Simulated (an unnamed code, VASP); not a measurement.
Sc2GaN2 in VASP and in the unnamed code

```
CELL_PARAMETERS angstrom
4.16774 0.00000 0.00000
0.00000 4.16774 0.00000
0.00000 0.00000 7.77646
ATOMIC_POSITIONS crystal
Sc 0.50000 0.50000 0.50000
Sc 0.50000 0.50000 0.00000
Ga 0.00000 0.00000 0.00000
N 0.50000 0.50000 0.25213
N 0.50000 0.50000 0.74787
```

Alike in both runs: functional PBE; k mesh 6 × 6 × 4; occupations gaussian, width 0.1 eV; no spin polarisation.

The unnamed code relaxed the structure, and its values are those at the end. VASP's run is a single point on that final structure, the one shown.

|  | VASP | unnamed code |
| --- | --- | --- |
| version | VASP 6.6.1 | unnamed code |
| potentials or method | VASP PAW PBE potentials, release 64 (Sc_sv, Ga_d, N) | scalar-relativistic, plane waves, PAW |
| plane-wave cutoff (eV) | 520 | 420 |
| valence electrons in the cell | 45 | 45 |

The unnamed code gave:

* gap on the k mesh at the Fermi level (eV): none
* pressure (GPa): 0.1
* rms of the force components (eV/Å): 0.009

Task: What did VASP give for the same quantities?

Result: gap on the k mesh at the Fermi level (eV): none; pressure (GPa): 0.4; rms of the force components (eV/Å): 0.004.

A gap of «none» marks a metal or a gap that the smearing closes.

How long it took:

- unnamed code: 86 s of wall time on 1 thread of an Intel Xeon Gold 6455B (Sapphire Rapids), started by `dft run input.yaml --threads 1 --pin off --max-ram 2560MiB --backend cpu --events-out ev --progress --plain --runs-dir out`.

Each run was timed once on a shared host, so it is rough. The unnamed code's time covers its whole relaxation, of 29 steps. The unnamed code was a development build.
